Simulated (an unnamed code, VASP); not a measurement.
**B in VASP and in the unnamed code**

```
B
1.0
    -1.06084    1.06084    1.61391
     1.06084   -1.06084    1.61391
     1.06084    1.06084   -1.61391
B
1
Direct
  0.00000 0.00000 0.00000
```

Alike in both runs: task relaxation of cell and atoms; functional r2SCAN; k mesh 10 × 10 × 10; occupations gaussian, width 0.1 eV; no spin polarisation.

|  | VASP | unnamed code |
| --- | --- | --- |
| version | VASP 6.6.1 | unnamed code |
| potentials or method | VASP PAW PBE potentials, release 64 (B), cutoff 600 eV | scalar-relativistic, plane waves, PAW |
| valence electrons in the cell | 3 | 3 |

|  | VASP | unnamed code | unnamed code less VASP |
| --- | --- | --- | --- |
| gap on the k mesh at the Fermi level, each at its own relaxed structure (eV) | none | none | - |
| relaxed volume (Å³/atom) | 5.84 | 5.84 | -0.001 |
| relaxed cell length with the largest relative difference (Å) | 2.047 | 2.047 | +0.0002 |

VASP's potentials were made for PBE, not for r2SCAN. A gap of «none» marks a metal or a gap that the smearing closes.

The k mesh is coarse, so the values compare programs but aren't converged. Noted on VASP's run: the volume moved by over 15 %.
